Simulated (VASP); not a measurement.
# Se (R-3m) in VASP: relaxation of cell and atoms with PBE

Aim: the relaxation of cell and atoms of Se with PBE.

Program: VASP 6.6.1. These are calculated values, not measurements. Logs are shortened: lines on timing, memory, paths and dates and some standing lists are left out, and cuts for length are marked.

### 1 The cell of the first run

The typed cell holds 2 atoms: a = 3.874 Å, b = 3.874 Å, c = 3.874 Å, α = 60.02°, β = 60.02°, γ = 60.02°.

This isn't the form of Se at room conditions, which is trigonal, of chains.

### 2 Relaxation of cell and atoms, PBE, target pressure 8.6 GPa, at which the enthalpy is minimised

Input file INCAR:

```
SYSTEM = Se
PREC = Accurate ; ENCUT = 600
EDIFF = 1E-6 ; ISMEAR = -1
SIGMA = 0.05 ; LREAL = .FALSE.
LASPH = .TRUE. ; NELM = 100
ALGO = Normal ; ISIF = 3
LWAVE = .FALSE. ; LCHARG = .FALSE.
GGA = PE ; IBRION = 2
NSW = 32 ; EDIFFG = -0.005
PSTRESS = 86.0
```

Input file KPOINTS:

```
Automatic mesh
0
G
  12 12 12
  0 0 0
```

Input file POSCAR:

```
Se
1.0
    1.9376029308     -1.1186755737      3.1629334957
    0.0000000000      2.2373511474      3.1629334957
   -1.9376029308     -1.1186755737      3.1629334957
Se
2
Direct
    0.2499991808      0.2499991808      0.2499991808
   -0.2499991808     -0.2499991808     -0.2499991808
```

Potentials or basis: VASP PAW PBE potentials, release 64 (Se).

The run is started by

```bash
> cat potpaw_PBE.64/Se/POTCAR > POTCAR
> mpirun -np 1 vasp_std > vasp.out
```

OUTCAR:

```text
SYSTEM = Se
   PREC = Accurate
   ENCUT = 600
   EDIFF = 1E-6
   ISMEAR = -1
   LREAL = .FALSE.
   LASPH = .TRUE.
   NELM = 100
   ISIF = 3
   GGA = PE
   IBRION = 2
   NSW = 32
   EDIFFG = -0.005
   PSTRESS = 86.0

 ion  position               nearest neighbor table
   1  0.250  0.250  0.250-   2 2.74   2 2.74   2 2.74   2 2.74   2 2.74   2 2.74
   2  0.750  0.750  0.750-   1 2.74   1 2.74   1 2.74   1 2.74   1 2.74   1 2.74

  LATTYP: Found a trigonal (rhomboedric) cell.
 ALAT       =     3.8742597299
 COS(alpha) =     0.4997557605

  Lattice vectors:

 A1 = (   1.9376029308,  -1.1186755737,   3.1629334957)
 A2 = (   0.0000000000,   2.2373511474,   3.1629334957)
 A3 = (  -1.9376029308,  -1.1186755737,   3.1629334957)

Analysis of symmetry for initial positions (statically):
=====================================================================
 Subroutine PRICEL returns following result:

  LATTYP: Found a trigonal (rhomboedric) cell.
 ALAT       =     2.7398408821
 COS(alpha) =    -0.0002441799

  Lattice vectors:

 A1 = (   1.9376029308,   1.1186755737,   1.5814512014)
 A2 = (  -1.9376029308,   1.1186755737,   1.5814822943)
 A3 = (   0.0000000000,  -2.2373511474,   1.5814512014)

   2 primitive cells build up your supercell.

 Routine SETGRP: Setting up the symmetry group for a
 trigonal (rhombohedral) supercell.

 Subroutine GETGRP returns: Found 12 space group operations
 (whereof 12 operations were pure point group operations)
 out of a pool of 12 trial point group operations.

The static configuration has the point symmetry D_3d.

Analysis of symmetry for dynamics (positions and initial velocities):
=====================================================================
 Subroutine PRICEL returns following result:

  LATTYP: Found a trigonal (rhomboedric) cell.
 ALAT       =     2.7398408821
 COS(alpha) =    -0.0002441799

  Lattice vectors:

 A1 = (   1.9376029308,   1.1186755737,   1.5814512014)
 A2 = (  -1.9376029308,   1.1186755737,   1.5814822943)
 A3 = (   0.0000000000,  -2.2373511474,   1.5814512014)

   2 primitive cells build up your supercell.

 Routine SETGRP: Setting up the symmetry group for a
 trigonal (rhombohedral) supercell.

 Subroutine GETGRP returns: Found 12 space group operations
 (whereof 12 operations were pure point group operations)
[... 110 lines left out ...]
   PSTRESS=   86.0 pullay stress
   NELECT =      12.0000    total number of electrons
   NUPDOWN=      -1.0000    fix difference up-down
   EMIN   =  10.00;   EMAX   =-10.00  energy-range for DOS
   EFERMI =   0.00;   METHOD = LEGACY
   ISMEAR =    -1;   SIGMA  =   0.05  broadening in eV -4-tet -1-fermi 0-gaus
   EFERMI_NEDOS =   21; number of points for ismear=-14 and -15
   IALGO  =     38    algorithm
   IMIX   =      4    mixing-type and parameters
     AMIX     =   0.40;   BMIX     =  1.00
     AMIX_MAG =   1.60;   BMIX_MAG =  1.00
  volume/ion in A,a.u.               =      20.57       138.80
  Fermi-wavevector in a.u.,A,eV,Ry     =   1.085755  2.051779 16.039417  1.178864
  Thomas-Fermi vector in A             =   2.221876
   LORBIT       =      0    0 simple, 1 ext, 2 COOP (PROOUT), +10 PAW based schemes
   GGA     = PE    functional components
   LHFCALC =     F    Hartree Fock is set to
   AEXX    =    0.0000 exact exchange contribution
   IVDW    =     0    specifies the selected vdW correction
   LEPSILON=     F    determine dielectric tensor
   LRPA    =     F    only Hartree local field effects (RPA)
 conjugate gradient relaxation of ions
 non-spin polarized calculation
  energy-cutoff  :      600.00
  volume of cell :       41.13
 maximum number of plane-waves:      1391
   NGX = 15   NGY = 15   NGZ = 15

--------------------------------------- Ionic step        1  -------------------------------------------

 number of electron      12.0000001 magnetization

 Free energy of the ion-electron system (eV)
  ---------------------------------------------------
  ext. energy  EPLUGINS =         0.00000000
  ---------------------------------------------------
  free energy    TOTEN  =        -6.55570898 eV

  energy without entropy =       -6.54797871  energy(sigma->0) =       -6.55184385

------------------------ aborting loop because EDIFF is reached ----------------------------------------

  FORCE on cell =-STRESS in cart. coord.  units (eV):
  Direction    XX          YY          ZZ          XY          YZ          ZX
  --------------------------------------------------------------------------------------
  -------------------------------------------------------------------------------------
  Total        2.2241221      2.2241221      2.2253665     -0.0000000      0.0000000      0.0000000
  in kB       86.6281346     86.6281346     86.6766034     -0.0000000      0.0000000      0.0000000
  external PRESSURE =       0.6442909 kB  Pullay stress =      86.0000000 kB
[... 63 lines left out ...]
--------------------------------------- Ionic step        3  -------------------------------------------

 number of electron      12.0000001 magnetization

 Free energy of the ion-electron system (eV)
  ---------------------------------------------------
  ext. energy  EPLUGINS =         0.00000000
  ---------------------------------------------------
  free energy    TOTEN  =        -6.55708724 eV

  energy without entropy =       -6.54934626  energy(sigma->0) =       -6.55321675

 E-fermi :   5.8919     XC(G=0): -10.3436

 val. band max:        5.8882290943   @ k =   0.2500   0.2500   0.0000
 cond. band min:       5.9500787737   @ k =  -0.4167   0.5000   0.2500
 fundamental gap:      0.0618496795
 Fermi energy:         5.8918800170

 k-point     1 :       0.0000    0.0000    0.0000
  band No.  band energies     occupation
      1     -11.0428      2.00000
      2      -3.6409      2.00000
      3       2.1680      2.00000
      4       2.1680      2.00000
      5       2.1721      2.00000
      6       7.4114      0.00000
      7       7.4134      0.00000
      8       7.4134      0.00000
      9      11.3630      0.00000
     10      11.3659      0.00000
[... 287 lines left out ...]
 k-point    24 :      -0.4167    0.1667   -0.0000
  band No.  band energies     occupation
      1      -8.2936      2.00000
      2      -7.8168      2.00000
      3       0.4301      2.00000
      4       2.1073      2.00000
      5       2.3265      2.00000
      6       4.9420      2.00000
      7       5.3769      1.99993
      8       7.2745      0.00000
      9      13.6422      0.00000
     10      14.0125      0.00000

 [... further k-points ...]

------------------------ aborting loop because EDIFF is reached ----------------------------------------

  FORCE on cell =-STRESS in cart. coord.  units (eV):
  Direction    XX          YY          ZZ          XY          YZ          ZX
  --------------------------------------------------------------------------------------
  -------------------------------------------------------------------------------------
  Total        2.2080763      2.2080763      2.2092818      0.0000000     -0.0000000      0.0000000
  in kB       85.9496851     85.9496851     85.9966100      0.0000000     -0.0000000      0.0000000
  external PRESSURE =      -0.0346733 kB  Pullay stress =      86.0000000 kB
[... 21 lines left out ...]
  energy  without entropy=       -6.5493462565  energy(sigma->0) =       -6.55321675

  enthalpy is  TOTEN    =        -4.3477182977 eV   P V=        2.2093689406

 reached required accuracy - stopping structural energy minimisation
```

OSZICAR:

```text
N       E                     dE             d eps       ncg     rms          rms(c)
DAV:   1     0.583740792862E+02    0.58374E+02   -0.59491E+03  3780   0.116E+03
DAV:   2    -0.380652647320E+01   -0.62181E+02   -0.59611E+02  5868   0.162E+02
DAV:   3    -0.652562627794E+01   -0.27191E+01   -0.26865E+01  4484   0.402E+01
DAV:   4    -0.654598441967E+01   -0.20358E-01   -0.20321E-01  4452   0.365E+00
[... 14 lines left out ...]
       N       E                     dE             d eps       ncg     rms          rms(c)
DAV:   1    -0.655709527540E+01    0.12566E-02   -0.25260E-04  3892   0.107E-01    0.164E-02
DAV:   2    -0.655708927689E+01    0.59985E-05   -0.61958E-06  3962   0.195E-02    0.901E-03
DAV:   3    -0.655708726596E+01    0.20109E-05   -0.67764E-06  3904   0.165E-02    0.220E-03
DAV:   4    -0.655708723830E+01    0.27656E-07   -0.55514E-08  2084   0.217E-03
   3 F= -.43477183E+01 E0= -.43438478E+01  d E =-.448382E-05
```

Run time: 68 s. Hardware: 1 thread of Intel Xeon Platinum 8259CL at 2.50GHz (Skylake/Cascade Lake), shared host; peak memory 0.24 GiB.

Results:

```yaml
Free_energy: -6.5571 eV
Relaxed_volume: 20.58 Å³/atom
Relaxed_cell: a = 3.875 Å, b = 3.875 Å, c = 3.875 Å, α = 60.02°, β = 60.02°, γ = 60.02°
Space_group_after_relaxing_to_0.1_Å: Pm-3m (No. 221)
Energy_change_on_relaxing_the_run_minimises_the_enthalpy: -0.7 meV/atom
Ionic_steps: 3
Pressure_after_relaxing: 8.6 GPa
Band_gap_on_the_k_mesh: zero (bands 6 and 7 overlap by 4.65 eV)
```

Step by step:
| step | energy change (eV) | largest force (eV/Å) | pressure (GPa) | volume (Å³) |
| --- | --- | --- | --- | --- |
| 1 | 0.0000 | 0.0000 | 8.66 | 41.13 |
| 2 | -0.0026 | 0.0000 | 8.54 | 41.18 |
| 3 | -0.0014 | 0.0000 | 8.60 | 41.16 |

Final structure:
```
CELL_PARAMETERS angstrom
1.93799 -1.11890 3.16362
0.00000 2.23780 3.16362
-1.93799 -1.11890 3.16362
ATOMIC_POSITIONS crystal
Se 0.25000 0.25000 0.25000
Se 0.75000 0.75000 0.75000
```

Caveat: the cell is relaxed towards a set pressure, so the run minimises the enthalpy, not the energy.

The gap in the log of VASP goes by the Fermi energy; the results here count the filled bands.